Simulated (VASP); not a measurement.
# MnS (Fm-3m) in VASP: further runs

Runs on MnS. Level: PBE. Tasks: single point.

Everything below comes from runs of VASP 6.6.1. Logs are shortened: lines on timing, memory, paths and dates and some standing lists are left out, and cuts for length are marked.

## (1) The cell of the first run

Symmetry: Fm-3m, No. 225, cubic system. Conventional cell: a = 4.629 Å, b = 4.629 Å, c = 4.629 Å, α = 90.00°, β = 90.00°, γ = 90.00°. Mn (site symmetry m-3m) has 6 S at 2.31 Å within 3.1 Å. Within 3.1 Å of S (site symmetry m-3m) lie 6 Mn at 2.31 Å.

## (2) Single point, PBE (volume scaled by 0.960)

Input file INCAR:

```
SYSTEM = MnS
  PREC = Accurate
  ENCUT = 520
  EDIFF = 1E-6
  ISMEAR = 0
  SIGMA = 0.05
  LREAL = .False.
  LASPH = .True.
  NELM = 60
  ALGO = Normal
  ISIF = 2
  LWAVE = .False.
  LCHARG = .False.
  GGA = PE
  NBANDS = 16
```

Input file KPOINTS:

```
regular mesh
0
Gamma
  12 12 12
  0 0 0
```

Input file POSCAR:

```
MnS
1.0
    0.0000000000      2.3142862816      2.3142862816
    2.3142862816      0.0000000000      2.3142862816
    2.3142862816      2.3142862816      0.0000000000
Mn S
1 1
Direct
    0.0000000000      0.0000000000      0.0000000000
    0.5000000000      0.5000000000      0.5000000000
```

Potentials or basis: VASP PAW PBE potentials, release 64 (Mn_pv, S).

Started as:

```sh
cat potpaw_PBE.64/Mn_pv/POTCAR potpaw_PBE.64/S/POTCAR > POTCAR
mpirun -np 1 vasp_std > vasp.out
```

OUTCAR:

```text
SYSTEM = MnS
   PREC = Accurate
   ENCUT = 520
   EDIFF = 1E-6
   ISMEAR = 0
   LREAL = .False.
   LASPH = .True.
   NELM = 60
   ISIF = 2
   GGA = PE

 ion  position               nearest neighbor table
   1  0.000  0.000  0.000-   2 2.31   2 2.31   2 2.31   2 2.31   2 2.31   2 2.31
   2  0.500  0.500  0.500-   1 2.31   1 2.31   1 2.31   1 2.31   1 2.31   1 2.31

  LATTYP: Found a face centered cubic cell.
 ALAT       =     4.6285725632

  Lattice vectors:

 A1 = (   0.0000000000,   2.3142862816,   2.3142862816)
 A2 = (   2.3142862816,   0.0000000000,   2.3142862816)
 A3 = (   2.3142862816,   2.3142862816,   0.0000000000)

Analysis of symmetry for initial positions (statically):
=====================================================================
 Subroutine PRICEL returns:
 Original cell was already a primitive cell.

 Routine SETGRP: Setting up the symmetry group for a
 face centered cubic supercell.

 Subroutine GETGRP returns: Found 48 space group operations
 (whereof 48 operations were pure point group operations)
 out of a pool of 48 trial point group operations.

The static configuration has the point symmetry O_h .

Analysis of symmetry for dynamics (positions and initial velocities):
=====================================================================
 Subroutine PRICEL returns:
 Original cell was already a primitive cell.

 Routine SETGRP: Setting up the symmetry group for a
 face centered cubic supercell.

 Subroutine GETGRP returns: Found 48 space group operations
 (whereof 48 operations were pure point group operations)
 out of a pool of 48 trial point group operations.

The dynamic configuration has the point symmetry O_h .

 Subroutine INISYM returns: Found 48 space group operations
 (whereof 48 operations are pure point group operations),
 and found     1 'primitive' translations

----------------------------------------------------------------------------------------

                                     Primitive cell

  volume of cell :      24.7903

  direct lattice vectors                    reciprocal lattice vectors
     0.000000000  2.314286282  2.314286282    -0.216049330  0.216049330  0.216049330
     2.314286282  0.000000000  2.314286282     0.216049330 -0.216049330  0.216049330
     2.314286282  2.314286282  0.000000000     0.216049330  0.216049330 -0.216049330

  length of vectors
     3.272895047  3.272895047  3.272895047     0.374208416  0.374208416  0.374208416

  position of ions in fractional coordinates (direct lattice)
     0.000000000  0.000000000  0.000000000
     0.500000000  0.500000000  0.500000000

[... 78 lines left out ...]
   EDIFFG = 0.1E-04   stopping-criterion for IOM
   NSW    =      0    number of steps for IOM
   IBRION =     -1    ionic relax: 0-MD 1-quasi-New 2-CG
   NFREE  =      0    steps in history (QN), initial steepest desc. (CG)
   ISIF   =      2    stress and relaxation
   ISYM   =      2    0-nonsym 1-usesym 2-fastsym
   POTIM  = 0.5000    time-step for ionic-motion
   TEBEG  =    0.0;   TEEND  =   0.0 temperature during run
   PSTRESS=    0.0 pullay stress
   NELECT =      19.0000    total number of electrons
   NUPDOWN=      -1.0000    fix difference up-down
   EMIN   =  10.00;   EMAX   =-10.00  energy-range for DOS
   EFERMI =   0.00;   METHOD = LEGACY
   ISMEAR =     0;   SIGMA  =   0.05  broadening in eV -4-tet -1-fermi 0-gaus
   EFERMI_NEDOS =   21; number of points for ismear=-14 and -15
   IALGO  =     38    algorithm
   IMIX   =      4    mixing-type and parameters
     AMIX     =   0.40;   BMIX     =  1.00
     AMIX_MAG =   1.60;   BMIX_MAG =  1.00
  volume/ion in A,a.u.               =      12.40        83.65
  Fermi-wavevector in a.u.,A,eV,Ry     =   1.498186  2.831160 30.539094  2.244560
  Thomas-Fermi vector in A             =   2.609977
   LORBIT       =      0    0 simple, 1 ext, 2 COOP (PROOUT), +10 PAW based schemes
   GGA     = PE    functional components
   LHFCALC =     F    Hartree Fock is set to
   AEXX    =    0.0000 exact exchange contribution
   IVDW    =     0    specifies the selected vdW correction
   LEPSILON=     F    determine dielectric tensor
   LRPA    =     F    only Hartree local field effects (RPA)
 non-spin polarized calculation
 Gauss-broadening in eV      SIGMA  =   0.05
  energy-cutoff  :      520.00
  volume of cell :       24.79
 maximum number of plane-waves:       692
   NGX = 13   NGY = 13   NGZ = 13

 number of electron      19.0000014 magnetization

 Free energy of the ion-electron system (eV)
  ---------------------------------------------------
  ext. energy  EPLUGINS =         0.00000000
  ---------------------------------------------------
  free energy    TOTEN  =       -12.80059823 eV

  energy without entropy =      -12.78818052  energy(sigma->0) =      -12.79438937

 E-fermi :  10.6057     XC(G=0): -12.5643

 val. band max:       10.6023682256   @ k =   0.5000   0.4167   0.0000
 cond. band min:      10.6061980636   @ k =  -0.4167   0.2500   0.0833
 fundamental gap:      0.0038298381
 Fermi energy:        10.6057301358

 k-point     1 :       0.0000    0.0000    0.0000
  band No.  band energies     occupation
      1     -37.3685      2.00000
      2     -37.3685      2.00000
      3     -37.3685      2.00000
      4      -6.2244      2.00000
      5       8.7862      2.00000
      6       8.7862      2.00000
[... 433 lines left out ...]
      3     -37.3773      2.00000
      4      -3.7435      2.00000
      5       2.2941      2.00000
      6       4.9134      2.00000
[... 8 lines left out ...]
     15      18.7999      0.00000
     16      22.0708      0.00000

 [... further k-points ...]

------------------------ aborting loop because EDIFF is reached ----------------------------------------

  FORCE on cell =-STRESS in cart. coord.  units (eV):
  Direction    XX          YY          ZZ          XY          YZ          ZX
  --------------------------------------------------------------------------------------
  -------------------------------------------------------------------------------------
  Total        1.0994315      1.0994315      1.0994315      0.0000000      0.0000000     -0.0000000
  in kB       71.0554720     71.0554720     71.0554720      0.0000000      0.0000000     -0.0000000
  external PRESSURE =      71.0554720 kB  Pullay stress =       0.0000000 kB

 VOLUME and BASIS-vectors are now :
 -----------------------------------------------------------------------------
  energy-cutoff  :      520.00
  volume of cell :       24.79
      direct lattice vectors                 reciprocal lattice vectors
     0.000000000  2.314286282  2.314286282    -0.216049330  0.216049330  0.216049330
     2.314286282  0.000000000  2.314286282     0.216049330 -0.216049330  0.216049330
     2.314286282  2.314286282  0.000000000     0.216049330  0.216049330 -0.216049330

 POSITION                                       TOTAL-FORCE (eV/Angst)
 -----------------------------------------------------------------------------------
      0.00000      0.00000      0.00000        -0.000000     -0.000000     -0.000000
      2.31429      2.31429      2.31429         0.000000      0.000000      0.000000
 -----------------------------------------------------------------------------------
    total drift:                                0.000000     -0.000000     -0.000000

  FREE ENERGIE OF THE ION-ELECTRON SYSTEM (eV)
  ---------------------------------------------------
  free  energy   TOTEN  =       -12.8005982309 eV

  energy  without entropy=      -12.7881805151  energy(sigma->0) =      -12.79438937
```

OSZICAR:

```text
N       E                     dE             d eps       ncg     rms          rms(c)
DAV:   1     0.146033453807E+03    0.14603E+03   -0.10670E+04  2320   0.133E+03
DAV:   2    -0.873555757556E+01   -0.15477E+03   -0.14949E+03  2752   0.348E+02
DAV:   3    -0.141619258618E+02   -0.54264E+01   -0.53832E+01  2648   0.703E+01
DAV:   4    -0.142195912573E+02   -0.57665E-01   -0.57654E-01  2952   0.754E+00
DAV:   5    -0.142205840468E+02   -0.99279E-03   -0.99278E-03  2664   0.986E-01    0.160E+01
DAV:   6    -0.145067492801E+02   -0.28617E+00   -0.16404E+01  2320   0.516E+01    0.133E+01
DAV:   7    -0.128273361106E+02    0.16794E+01   -0.58649E+00  2336   0.340E+01    0.567E+00
DAV:   8    -0.128029411484E+02    0.24395E-01   -0.26646E-01  2368   0.565E+00    0.789E-01
DAV:   9    -0.128005782535E+02    0.23629E-02   -0.22345E-02  2624   0.182E+00    0.334E-01
DAV:  10    -0.128006138487E+02   -0.35595E-04   -0.90735E-04  2992   0.308E-01    0.193E-01
DAV:  11    -0.128006049082E+02    0.89405E-05   -0.27112E-04  2624   0.211E-01    0.324E-02
DAV:  12    -0.128005980278E+02    0.68804E-05   -0.45058E-05  2552   0.930E-02    0.134E-02
DAV:  13    -0.128005982309E+02   -0.20310E-06   -0.22484E-06  2712   0.116E-02
   1 F= -.12800598E+02 E0= -.12794389E+02  d E =-.124177E-01
```

Wall time 14 s (1 thread of AMD EPYC 9R45 (Zen 5), shared host); peak memory 0.12 GiB.

What came out:

| Item | Value |
| --- | --- |
| Free energy | -12.8006 eV |
| Pressure | 7.1 GPa |

Levels at points of the mesh, in eV from the Fermi level:
| k point | band 7 | band 8 | band 9 | band 10 | band 11 | band 12 |
| --- | --- | --- | --- | --- | --- | --- |
| (0.00, 0.00, 0.00) | -1.82 | -1.75 | -1.75 | -1.75 | -1.64 | -1.64 |
| (0.50, 0.00, 0.00) | -5.20 | -0.35 | -0.35 | 0.17 | 3.57 | 3.57 |
| (0.50, 0.50, 0.00) | -4.06 | -3.34 | -1.00 | -0.01 | -0.01 | 0.73 |

Caveat: the cell differs from its parent crystal (volume scaled by 0.960); the run has no spin polarisation; semilocal functionals often make such compounds metallic where correlation or magnetic order opens a gap, which also shifts bond lengths.

## (3) Single point, PBE

This run uses another cell than the first one, of 12.91 Å³/atom, 1.042 times its volume.

Input file INCAR:

```
SYSTEM = MnS
  ALGO = Normal
  EDIFF = 1E-7
  ENCUT = 520
  GGA = PE
  ISIF = 2
  ISMEAR = 0
  LASPH = .True.
  LCHARG = .False.
  LREAL = .False.
  LWAVE = .False.
  NBANDS = 16
  NELM = 60
  PREC = Accurate
  SIGMA = 0.05
```

Input file KPOINTS:

```
k-points
0
Gamma
  12 12 12
  0 0 0
```

Input file POSCAR:

```
MnS
1.0
    0.0000000000      2.3459927734      2.3459927734
    2.3459927734      0.0000000000      2.3459927734
    2.3459927734      2.3459927734      0.0000000000
Mn S
1 1
Direct
    0.0000000000      0.0000000000      0.0000000000
    0.5000000000      0.5000000000      0.5000000000
```

Potentials or basis: VASP PAW PBE potentials, release 64 (Mn_pv, S).

Started as:

```sh
cat potpaw_PBE.64/Mn_pv/POTCAR potpaw_PBE.64/S/POTCAR > POTCAR
mpirun -np 1 vasp_std > vasp.out
```

It took 25 s on 1 thread of AMD EPYC 9R45 (Zen 5), shared host; peak memory 0.14 GiB.

Results (log left out):

| Property | Result |
| --- | --- |
| Free energy | -12.8233 eV |
| Pressure | 0.1 GPa |

Levels at points of the mesh, in eV from the Fermi level:
| k point | band 6 | band 7 | band 8 | band 9 | band 10 | band 11 | band 12 | band 13 |
| --- | --- | --- | --- | --- | --- | --- | --- | --- |
| (0.00, 0.00, 0.00) | -1.76 | -1.76 | -1.68 | -1.68 | -1.68 | -1.51 | -1.51 | 5.48 |
| (0.50, 0.00, 0.00) | -5.00 | -5.00 | -0.33 | -0.33 | 0.15 | 3.35 | 3.35 | 3.69 |
| (0.50, 0.50, 0.00) | -3.96 | -3.96 | -3.09 | -0.92 | 0.00 | 0.00 | 0.67 | 3.01 |

Caveat: the run has no spin polarisation; semilocal functionals often make such compounds metallic where correlation or magnetic order opens a gap, which also shifts bond lengths. Spin polarisation is off, so any magnetic state and its effect on volume and gap are missing.

## (4) Single point, PBE (volume scaled by 0.980)

Input file INCAR:

```
PREC = Accurate
ENCUT = 520
EDIFF = 1E-7
ISMEAR = 0
SIGMA = 0.05
LREAL = False
LASPH = True
NELM = 100
ALGO = Normal
ISIF = 2
LWAVE = False
LCHARG = True
GGA = PE
LELF = True
LVHAR = True
NBANDS = 16
```

Input file KPOINTS:

```
regular mesh
0
Gamma
  12 12 12
```

Input file POSCAR:

```
MnS
1.0
    0.0000000000      2.3302473810      2.3302473810
    2.3302473810      0.0000000000      2.3302473810
    2.3302473810      2.3302473810      0.0000000000
Mn S
1 1
Direct
    0.0000000000      0.0000000000      0.0000000000
    0.5000000000      0.5000000000      0.5000000000
```

Started as:

```sh
cat potpaw_PBE.64/Mn_pv/POTCAR potpaw_PBE.64/S/POTCAR > POTCAR
mpirun -np 1 vasp_std > vasp.out
```

Run time: 24 s. Hardware: 1 thread of AMD EPYC 9R45 (Zen 5), shared host; peak memory 0.14 GiB.

The run converged. Its results:

```yaml
Free_energy: -12.8176 eV
Pressure: 3.4 GPa
```

Levels at points of the mesh, in eV from the Fermi level:
```tsv
k point	band 5	band 6	band 7	band 8	band 9	band 10	band 11	band 12	band 13	band 14
(0.00, 0.00, 0.00)	-1.76	-1.76	-1.76	-1.75	-1.75	-1.75	-1.57	-1.57	5.72	10.53
(0.50, 0.00, 0.00)	-8.65	-5.10	-5.10	-0.34	-0.34	0.16	3.46	3.46	3.70	6.54
(0.50, 0.50, 0.00)	-7.41	-4.01	-4.01	-3.21	-0.96	0.00	0.00	0.70	3.10	7.53
```

Caveat: the cell differs from its parent crystal (volume scaled by 0.980); the run has no spin polarisation; semilocal functionals often make such compounds metallic where correlation or magnetic order opens a gap, which also shifts bond lengths. Spin polarisation is off, so any magnetic state and its effect on volume and gap are missing.

## (5) Single point, PBE (volume scaled by 1.020)

Input file INCAR:

```
PREC = Accurate ; ENCUT = 520
EDIFF = 1E-6 ; ISMEAR = 0
SIGMA = 0.05 ; LREAL = F
LASPH = T ; NELM = 100
ALGO = Normal ; ISIF = 2
LWAVE = F ; LCHARG = T
GGA = PE ; LELF = T
LVHAR = T ; NBANDS = 16
```

Input file KPOINTS:

```
Automatic mesh
0
Gamma
  12 12 12
```

Input file POSCAR:

```
MnS
1.0
    0.0000000000      2.3615296022      2.3615296022
    2.3615296022      0.0000000000      2.3615296022
    2.3615296022      2.3615296022      0.0000000000
Mn S
1 1
Direct
    0.0000000000      0.0000000000      0.0000000000
    0.5000000000      0.5000000000      0.5000000000
```

Started as:

```sh
cat potpaw_PBE.64/Mn_pv/POTCAR potpaw_PBE.64/S/POTCAR > POTCAR
mpirun -np 1 vasp_std > vasp.out
```

It took 21 s on 1 thread of AMD EPYC 9R45 (Zen 5), shared host; peak memory 0.14 GiB.

It converged, with:

```yaml
Free_energy: -12.8191 eV
Pressure: -2.7 GPa
```

Levels at points of the mesh, in eV from the Fermi level:
```tsv
k point	band 7	band 8	band 9	band 10	band 11	band 12
(0.00, 0.00, 0.00)	-1.77	-1.61	-1.61	-1.61	-1.46	-1.46
(0.50, 0.00, 0.00)	-4.90	-0.31	-0.31	0.15	3.25	3.25
(0.50, 0.50, 0.00)	-3.91	-2.98	-0.89	0.00	0.00	0.65
```

Caveat: the cell differs from its parent crystal (volume scaled by 1.020); the run has no spin polarisation; semilocal functionals often make such compounds metallic where correlation or magnetic order opens a gap, which also shifts bond lengths.

## (6) Overview

| cell | gap on the mesh (eV) | pressure (GPa) |
| --- | --- | --- |
| a = 3.273 Å, angles 60.0°, 2 atoms | none | 7.1 |
| a = 3.318 Å, angles 60.0°, 2 atoms | none | 0.1 |
| a = 3.295 Å, angles 60.0°, 2 atoms | none | 3.4 |
| a = 3.340 Å, angles 60.0°, 2 atoms | none | -2.7 |

Alike in all rows: task single point; level PBE; potentials or basis VASP PAW PBE potentials, release 64 (Mn_pv, S); no spin polarisation; k mesh 12 × 12 × 12; cutoff (eV) 520; smearing gaussian 0.05 eV.

Caveats: the run has no spin polarisation; semilocal functionals often make such compounds metallic where correlation or magnetic order opens a gap, which also shifts bond lengths.

Absolute energies hang on the potentials; compare differences alone.
